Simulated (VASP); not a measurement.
# ZrSi2 (Cmcm) in VASP: a series of runs

Runs on ZrSi2. Level: PBE. Tasks: single point.

Program: VASP 6.6.1. These are calculated values, not measurements. Logs are shortened: lines on timing, memory, paths and dates and some standing lists are left out, and cuts for length are marked.

### 1 The cell of the first run

It takes space group Cmcm (No. 63, orthorhombic). Conventional cell: a = 3.705 Å, b = 14.788 Å, c = 3.679 Å, α = 90.00°, β = 90.00°, γ = 90.00°. Zr (site symmetry m2m) has 10 Si at 2.72 to 2.99 Å and 6 Zr at 3.62 to 3.71 Å within 3.8 Å. Within 3.2 Å of Si (site symmetry m2m) lie 2 Si at 2.42 Å and 6 Zr at 2.72 to 2.99 Å. Within 3.5 Å of Si (site symmetry m2m) lie 8 Si at 2.61 to 3.46 Å and 4 Zr at 2.82 to 2.83 Å.

### 2 Single point, PBE

INCAR reads:

```
PREC = Accurate
ENCUT = 520
EDIFF = 1E-7
ISMEAR = 0
SIGMA = 0.1
LREAL = False
LASPH = True
NELM = 60
ALGO = Normal
ISIF = 2
LWAVE = False
LCHARG = True
GGA = PE
LELF = True
LVHAR = True
NBANDS = 52
```

KPOINTS reads:

```
Automatic mesh
0
Gamma
  10 4 10
```

POSCAR reads:

```
ZrSi2
1.0
    3.7051806666      0.0000000000      0.0000000000
    0.0000000000     14.7880262677      0.0000000000
    0.0000000000      0.0000000000      3.6790720131
Zr Si
4 8
Direct
    0.0000000000      0.1053334625      0.2500000000
    0.5000000000      0.3946665375      0.7500000000
    0.5000000000      0.6053334625      0.2500000000
    0.0000000000      0.8946665375      0.7500000000
    0.0000000000      0.4469000556      0.2500000000
    0.5000000000      0.0530999444      0.7500000000
    0.5000000000      0.2496876945      0.2500000000
    0.0000000000      0.2503123055      0.7500000000
    0.5000000000      0.9469000556      0.2500000000
    0.0000000000      0.5530999444      0.7500000000
    0.0000000000      0.7496876945      0.2500000000
    0.5000000000      0.7503123055      0.7500000000
```

Potentials or basis: VASP PAW PBE potentials, release 64 (Zr_sv, Si).

Run with:

```sh
cat potpaw_PBE.64/Zr_sv/POTCAR potpaw_PBE.64/Si/POTCAR > POTCAR
mpirun -np 1 vasp_std > vasp.out
```

OUTCAR:

```text
PREC = Accurate
   ENCUT = 520
   EDIFF = 1E-7
   ISMEAR = 0
   LREAL = False
   LASPH = True
   NELM = 60
   ISIF = 2
   GGA = PE

 ion  position               nearest neighbor table
   1  0.000  0.105  0.250-   6 2.72   6 2.72   6 2.72   6 2.72   8 2.82   8 2.82   7 2.83   7 2.83
                             9 2.99   9 2.99   4 3.62   4 3.62
   2  0.500  0.395  0.750-   5 2.72   5 2.72   5 2.72   5 2.72   7 2.82   7 2.82   8 2.83   8 2.83
                            10 2.99  10 2.99   3 3.62   3 3.62
   3  0.500  0.605  0.250-  10 2.72  10 2.72  10 2.72  10 2.72  12 2.82  12 2.82  11 2.83  11 2.83
                             5 2.99   5 2.99   2 3.62   2 3.62
   4  0.000  0.895  0.750-   9 2.72   9 2.72   9 2.72   9 2.72  11 2.82  11 2.82  12 2.83  12 2.83
                             6 2.99   6 2.99   1 3.62   1 3.62
   5  0.000  0.447  0.250-  10 2.42  10 2.42   2 2.72   2 2.72   2 2.72   2 2.72   3 2.99   3 2.99
[... 11 lines left out ...]
  11  0.000  0.750  0.250-  12 2.61  12 2.61  12 2.61  12 2.61   4 2.82   4 2.82   3 2.83   3 2.83

  12  0.500  0.750  0.750-  11 2.61  11 2.61  11 2.61  11 2.61   3 2.82   3 2.82   4 2.83   4 2.83

  LATTYP: Found a simple orthorhombic cell.
 ALAT       =     3.6790720131
 B/A-ratio  =     1.0070965323
 C/A-ratio  =     4.0194989973

  Lattice vectors:

 A1 = (   0.0000000000,   0.0000000000,   3.6790720131)
 A2 = (   3.7051806666,   0.0000000000,   0.0000000000)
 A3 = (   0.0000000000,  14.7880262677,   0.0000000000)

Analysis of symmetry for initial positions (statically):
=====================================================================
 Subroutine PRICEL returns following result:

  LATTYP: Found a base centered orthorhombic cell.
 ALAT       =     3.7051806666
 B/A-ratio  =     3.9911754914
 C/A-ratio  =     0.9929534736

  Lattice vectors:

 A1 = (  -1.8525903333,   7.3940131338,   0.0000000000)
 A2 = (  -1.8525903333,  -7.3940131339,   0.0000000000)
 A3 = (   0.0000000000,   0.0000000000,   3.6790720131)

   2 primitive cells build up your supercell.

 Routine SETGRP: Setting up the symmetry group for a
 simple orthorhombic supercell.

 Subroutine GETGRP returns: Found  8 space group operations
 (whereof  4 operations were pure point group operations)
 out of a pool of  8 trial point group operations.

The static configuration has the point symmetry C_2h.
 The point group associated with its full space group is D_2h.

Analysis of symmetry for dynamics (positions and initial velocities):
=====================================================================
 Subroutine PRICEL returns following result:

  LATTYP: Found a base centered orthorhombic cell.
 ALAT       =     3.7051806666
 B/A-ratio  =     3.9911754914
 C/A-ratio  =     0.9929534736

  Lattice vectors:

 A1 = (  -1.8525903333,   7.3940131338,   0.0000000000)
 A2 = (  -1.8525903333,  -7.3940131339,   0.0000000000)
 A3 = (   0.0000000000,   0.0000000000,   3.6790720131)

   2 primitive cells build up your supercell.

 Routine SETGRP: Setting up the symmetry group for a
 simple orthorhombic supercell.

 Subroutine GETGRP returns: Found  8 space group operations
 (whereof  4 operations were pure point group operations)
 out of a pool of  8 trial point group operations.

The dynamic configuration has the point symmetry C_2h.
 The point group associated with its full space group is D_2h.

 Subroutine INISYM returns: Found  8 space group operations
 (whereof  4 operations are pure point group operations),
 and found     2 'primitive' translations

----------------------------------------------------------------------------------------

                                     Primitive cell

  volume of cell :     100.7924

  direct lattice vectors                    reciprocal lattice vectors
    -1.852590333  7.394013134  0.000000000    -0.269892372  0.067622276  0.000000000
    -1.852590333 -7.394013134  0.000000000    -0.269892372 -0.067622276  0.000000000
     0.000000000  0.000000000  3.679072013     0.000000000  0.000000000  0.271807672

  length of vectors
     7.622566573  7.622566573  3.679072013     0.278234910  0.278234910  0.271807672

  position of ions in fractional coordinates (direct lattice)
     0.105333462  0.894666538  0.250000000
     0.894666538  0.105333462  0.750000000
     0.446900056  0.553099944  0.250000000
     0.553099944  0.446900056  0.750000000
     0.749687694  0.250312306  0.250000000
     0.250312306  0.749687694  0.750000000

  ion indices of the primitive-cell ions
   primitive index   ion index
                 1           1
                 2           4
                 3           5
                 4          10
                 5          11
                 6           8

----------------------------------------------------------------------------------------

 KPOINTS: Automatic mesh

Automatic generation of k-mesh.
 Grid dimensions read from file:
 generate k-points for:   10    4   10

 Generating k-lattice:

  Cartesian coordinates                     Fractional coordinates (reciprocal lattice)
     0.026989237  0.000000000  0.000000000     0.100000000  0.000000000  0.000000000
     0.000000000  0.016905569  0.000000000     0.000000000  0.250000000  0.000000000
     0.000000000  0.000000000  0.027180767     0.000000000  0.000000000  0.100000000

  Length of vectors
     0.026989237  0.016905569  0.027180767

  Shift w.r.t. Gamma in fractional coordinates (k-lattice)
     0.000000000  0.000000000  0.000000000

 Subroutine IBZKPT returns following result:
 ===========================================

 Found    108 irreducible k-points:

 Following reciprocal coordinates:
            Coordinates               Weight
  0.000000  0.000000  0.000000      1.000000
  0.100000  0.000000  0.000000      2.000000
  0.200000  0.000000  0.000000      2.000000
  0.300000  0.000000  0.000000      2.000000
  0.400000  0.000000  0.000000      2.000000
  0.500000  0.000000  0.000000      1.000000
[... 16 lines left out ...]
  0.400000  0.000000  0.100000      4.000000
  0.500000  0.000000  0.100000      2.000000
 [... further k-points ...]
   k-points           NKPTS =    108   k-points in BZ     NKDIM =    108   number of bands    NBANDS=     52
   number of dos      NEDOS =    301   number of ions     NIONS =     12
   total plane-waves  NPLWV =  87808
   dimension x,y,z NGX =    28 NGY =  112 NGZ =   28
   dimension x,y,z NGXF=    56 NGYF=  224 NGZF=   56
   ions per type =               4   8
   NGX,Y,Z   is equivalent  to a cutoff of  12.56, 12.59, 12.65 a.u.
   NGXF,Y,Z  is equivalent  to a cutoff of  25.13, 25.18, 25.30 a.u.
 SYSTEM =  unknown system
   PREC   = accura    normal or accurate (medium, high low for compatibility)
   ISTART =      0    job   : 0-new  1-cont  2-samecut
   ICHARG =      2    charge: 1-file 2-atom 10-const
   ISPIN  =      1    spin polarized calculation?
   LNONCOLLINEAR =      F non collinear calculations
   LSORBIT =      F    spin-orbit coupling
   LASPH  =      T    aspherical Exc in radial PAW
   ENCUT  =  520.0 eV  38.22 Ry    6.18 a.u.   6.89 27.50  6.84*2*pi/ulx,y,z
   NELM   =     60;   NELMIN=  2; NELMDL= -5     # of ELM steps
   EDIFF  = 0.1E-06   stopping-criterion for ELM
   LREAL  =      F    real-space projection
   EDIFFG = 0.1E-05   stopping-criterion for IOM
   NSW    =      0    number of steps for IOM
   IBRION =     -1    ionic relax: 0-MD 1-quasi-New 2-CG
   NFREE  =      0    steps in history (QN), initial steepest desc. (CG)
   ISIF   =      2    stress and relaxation
   ISYM   =      2    0-nonsym 1-usesym 2-fastsym
   POTIM  = 0.5000    time-step for ionic-motion
   TEBEG  =    0.0;   TEEND  =   0.0 temperature during run
   PSTRESS=    0.0 pullay stress
   NELECT =      80.0000    total number of electrons
   NUPDOWN=      -1.0000    fix difference up-down
   EMIN   =  10.00;   EMAX   =-10.00  energy-range for DOS
   EFERMI =   0.00;   METHOD = LEGACY
   ISMEAR =     0;   SIGMA  =   0.10  broadening in eV -4-tet -1-fermi 0-gaus
   EFERMI_NEDOS =   21; number of points for ismear=-14 and -15
   IALGO  =     38    algorithm
   IMIX   =      4    mixing-type and parameters
     AMIX     =   0.40;   BMIX     =  1.00
     AMIX_MAG =   1.60;   BMIX_MAG =  1.00
  volume/ion in A,a.u.               =      16.80       113.36
  Fermi-wavevector in a.u.,A,eV,Ry     =   1.203055  2.273445 19.692279  1.447342
  Thomas-Fermi vector in A             =   2.338819
   LORBIT       =      0    0 simple, 1 ext, 2 COOP (PROOUT), +10 PAW based schemes
   GGA     = PE    functional components
   LHFCALC =     F    Hartree Fock is set to
   AEXX    =    0.0000 exact exchange contribution
   IVDW    =     0    specifies the selected vdW correction
   LEPSILON=     F    determine dielectric tensor
   LRPA    =     F    only Hartree local field effects (RPA)
 non-spin polarized calculation
 Gauss-broadening in eV      SIGMA  =   0.10
  energy-cutoff  :      520.00
  volume of cell :      201.58
 maximum number of plane-waves:      5468
 NGX is ok and might be reduce to    28

 number of electron      80.0000000 magnetization

 Free energy of the ion-electron system (eV)
  ---------------------------------------------------
  ext. energy  EPLUGINS =         0.00000000
  ---------------------------------------------------
  free energy    TOTEN  =       -85.44137879 eV

  energy without entropy =      -85.42991640  energy(sigma->0) =      -85.43564760

 E-fermi :   9.9836     XC(G=0): -11.2516

 val. band max:        9.9711225759   @ k =   0.1000   0.0000   0.1000
 cond. band min:      10.0032255407   @ k =   0.5000   0.0000   0.0000
 fundamental gap:      0.0321029648
 Fermi energy:         9.9835922292

 k-point     1 :       0.0000    0.0000    0.0000
  band No.  band energies     occupation
      1     -38.8072      2.00000
      2     -38.8069      2.00000
      3     -38.7955      2.00000
      4     -38.7952      2.00000
      5     -17.0363      2.00000
      6     -17.0202      2.00000
[... 1309 lines left out ...]
     51      12.7197      0.00000
     52      12.7197      0.00000

 [... further k-points ...]

------------------------ aborting loop because EDIFF is reached ----------------------------------------

  FORCE on cell =-STRESS in cart. coord.  units (eV):
  Direction    XX          YY          ZZ          XY          YZ          ZX
  --------------------------------------------------------------------------------------
  -------------------------------------------------------------------------------------
  Total       -0.0070004      0.0209791      0.0266181      0.0000000     -0.0000000      0.0000000
  in kB       -0.0556382      0.1667399      0.2115581      0.0000000     -0.0000000      0.0000000
  external PRESSURE =       0.1075533 kB  Pullay stress =       0.0000000 kB

 VOLUME and BASIS-vectors are now :
 -----------------------------------------------------------------------------
  energy-cutoff  :      520.00
  volume of cell :      201.58
      direct lattice vectors                 reciprocal lattice vectors
     3.705180667  0.000000000  0.000000000     0.269892372  0.000000000  0.000000000
     0.000000000 14.788026268  0.000000000     0.000000000  0.067622276  0.000000000
     0.000000000  0.000000000  3.679072013     0.000000000  0.000000000  0.271807672

 POSITION                                       TOTAL-FORCE (eV/Angst)
 -----------------------------------------------------------------------------------
      0.00000      1.55767      0.91977         0.000000      0.003525     -0.000000
      1.85259      5.83634      2.75930         0.000000     -0.003525     -0.000000
      1.85259      8.95169      0.91977        -0.000000      0.003525      0.000000
      0.00000     13.23035      2.75930        -0.000000     -0.003525      0.000000
      0.00000      6.60877      0.91977        -0.000000      0.012285     -0.000000
      1.85259      0.78524      2.75930        -0.000000     -0.012285     -0.000000
      1.85259      3.69239      0.91977        -0.000000      0.001242      0.000000
      0.00000      3.70162      2.75930        -0.000000     -0.001242      0.000000
      1.85259     14.00278      0.91977        -0.000000      0.012285     -0.000000
      0.00000      8.17926      2.75930        -0.000000     -0.012285     -0.000000
      0.00000     11.08640      0.91977        -0.000000      0.001242      0.000000
      1.85259     11.09564      2.75930        -0.000000     -0.001242      0.000000
 -----------------------------------------------------------------------------------
    total drift:                               -0.000000      0.000000      0.000000

  FREE ENERGIE OF THE ION-ELECTRON SYSTEM (eV)
  ---------------------------------------------------
  free  energy   TOTEN  =       -85.4413787940 eV

  energy  without entropy=      -85.4299164033  energy(sigma->0) =      -85.43564760
```

Wall time 8.1 min (1 thread of Intel Xeon 6975P-C (Granite Rapids), shared host); peak memory 0.84 GiB.

What came out:

```
Free energy            : -85.4414 eV
Pressure               : 0.0 GPa
Largest force          : 0.012 eV/Å
Band gap on the k mesh : zero (bands 40 and 41 overlap by 0.97 eV)
```

Forces on the atoms (eV/Å):
```
Zr   0.000  0.004  0.000
Zr   0.000 -0.004  0.000
Zr   0.000  0.004  0.000
Zr   0.000 -0.004  0.000
Si   0.000  0.012  0.000
Si   0.000 -0.012  0.000
Si   0.000  0.001  0.000
Si   0.000 -0.001  0.000
Si   0.000  0.012  0.000
Si   0.000 -0.012  0.000
Si   0.000  0.001  0.000
Si   0.000 -0.001  0.000
```

### 3 Single point, PBE

INCAR reads:

```
PREC = Accurate
ENCUT = 500
EDIFF = 1E-6
ISMEAR = 0
SIGMA = 0.15
LREAL = False
LASPH = True
NELM = 120
ALGO = Normal
ISIF = 2
LWAVE = False
LCHARG = False
GGA = PE
NBANDS = 52
GGA_COMPAT = False
```

KPOINTS reads:

```
regular mesh
0
Gamma
  13 13 4
```

POSCAR reads:

```
ZrSi2
1.0
   -3.7051806570      0.0000000000      0.0000000000
    0.0000000000      0.0000000000     -3.6790719899
    0.0000000000    -14.7880263475      0.0000000000
Zr Si
4 8
Direct
    0.0000000000      0.2500000000      0.8946665369
    0.5000000000      0.2500000000      0.3946665369
    0.0000000000      0.7500000000      0.1053334631
    0.5000000000      0.7500000000      0.6053334631
    0.0000000000      0.2500000000      0.5530999443
    0.5000000000      0.2500000000      0.0530999443
    0.0000000000      0.7500000000      0.4469000557
    0.5000000000      0.7500000000      0.9469000557
    0.0000000000      0.2500000000      0.2503123054
    0.5000000000      0.2500000000      0.7503123054
    0.0000000000      0.7500000000      0.7496876946
    0.5000000000      0.7500000000      0.2496876946
```

Potentials or basis: VASP PAW PBE potentials, release 64 (Zr_sv, Si).

Run with:

```sh
cat potpaw_PBE.64/Zr_sv/POTCAR potpaw_PBE.64/Si/POTCAR > POTCAR
mpirun -np 1 vasp_std > vasp.out
```

It took 48 min on 1 thread of Oxide Virtual Turin-like, shared host; peak memory 0.98 GiB.

The run converged. Its results:

```yaml
Free_energy: -85.4479 eV
Pressure: 0.0 GPa
Largest_force: 0.010 eV/Å
Band_gap_on_the_k_mesh: zero (bands 40 and 41 overlap by 0.90 eV)
```

Forces in eV/Å, atoms in the order of the input:
```
Zr   0.000  0.008  0.000
Zr   0.000  0.008  0.000
Zr   0.000 -0.008  0.000
Zr   0.000 -0.008  0.000
Si   0.000 -0.002  0.000
Si   0.000 -0.002  0.000
Si   0.000  0.002  0.000
Si   0.000  0.002  0.000
Si   0.000  0.010  0.000
Si   0.000  0.010  0.000
Si   0.000 -0.010  0.000
Si   0.000 -0.010  0.000
```

Stress tensor (GPa, compression positive):
```
0.02 0.00 0.00
0.00 0.09 0.00
0.00 0.00 0.00
```

Levels at points of the mesh, in eV from the Fermi level:
| k point | band 37 | band 38 | band 39 | band 40 | band 41 | band 42 | band 43 | band 44 |
| --- | --- | --- | --- | --- | --- | --- | --- | --- |
| (0.00, 0.00, 0.00) | -1.89 | -1.48 | -0.09 | 0.31 | 1.03 | 1.11 | 1.13 | 1.39 |
| (0.00, 0.00, 0.50) | -1.63 | -1.63 | -0.09 | -0.09 | 1.07 | 1.07 | 1.45 | 1.45 |

The gap in the log of VASP goes by the Fermi energy; the results here count the filled bands.